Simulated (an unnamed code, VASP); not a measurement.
Si2W in VASP and in the unnamed code

INCAR

```
ALGO = Normal
EDIFF = 1E-7
ENCUT = 520
GGA = PE
ISIF = 2
ISMEAR = 0
LASPH = True
LCHARG = False
LREAL = False
LWAVE = False
NBANDS = 18
NELM = 60
PREC = Accurate
SIGMA = 0.15
```

Contents of KPOINTS:

```
k-points
0
Gamma
  18 18 18
```

File POSCAR:

```
Si2W
1.0
   -1.6386752609      1.6386752609      3.8190965631
    1.6386752609     -1.6386752609      3.8190965631
    1.6386752609      1.6386752609     -3.8190965631
Si W
2 1
Direct
    0.3345726944      0.3345726944      0.0000000000
    0.6654273056      0.6654273056      0.0000000000
    0.0000000000      0.0000000000      0.0000000000
```

Input for the unnamed code:

```yaml
crystal:
  lattice:
    - [-1.6386752609, 1.6386752609, 3.8190965631]
    - [1.6386752609, -1.6386752609, 3.8190965631]
    - [1.6386752609, 1.6386752609, -3.8190965631]
  atoms:
    - { symbol: Si, position: [0.3345726944, 0.3345726944, 0.0] }
    - { symbol: Si, position: [0.6654273056, 0.6654273056, 0.0] }
    - { symbol: W, position: [0.0, 0.0, 0.0] }
basis:
  ecutwfc: 420
kpoints:
  mp_grid: { grid: [18, 18, 18] }
hamiltonian:
  xc: pbe
  pseudopotentials: { kind: paw, paw: { folder: soft_1 } }
scf:
  occupations: { method: gaussian, width: 0.15 }
output:
  forces: true
  stress: true
  eigenvalues: true
```

Alike in both runs: task single point; functional PBE; k mesh 18 × 18 × 18; occupations gaussian, width 0.15 eV; no spin polarisation.

|  | VASP | unnamed code |
| --- | --- | --- |
| version | VASP 6.6.1 | unnamed code |
| potentials or method | VASP PAW PBE potentials, release 64 (Si, W_sv) | scalar-relativistic, plane waves, PAW |
| plane-wave cutoff (eV) | 520 | 420 |
| valence electrons in the cell | 22 | 22 |

VASP gave:

* gap on the k mesh at the Fermi level (eV): none
* pressure (GPa): 1.5
* traceless stress, the component that is largest in VASP (GPa): 12.91

**Question.** Estimate the unnamed code's values.

**Answer.** gap on the k mesh at the Fermi level (eV): none; pressure (GPa): 1.4; traceless stress, the component that is largest in VASP (GPa): 12.95.

A gap of «none» marks a metal or a gap that the smearing closes.

Neither program's run includes spin-orbit coupling.

How long it took:

|  | VASP | unnamed code |
| --- | --- | --- |
| wall time | not given | 16 s |
| run on | 1 core | 2 threads |
| processor | Intel Xeon Platinum 8259CL (Skylake/Cascade Lake) | Arm Neoverse N1 |
| launch command | `mpirun -np 1 vasp_std > vasp.out` | `dft run input.yaml --threads 2 --pin off --max-ram 4096MiB --backend cpu --events-out ev --progress --plain --runs-dir out` |

Each time is that of a single run on a host shared with other jobs, which can slow it. A run may also have computed things that aren't shown. The unnamed code was a development build.
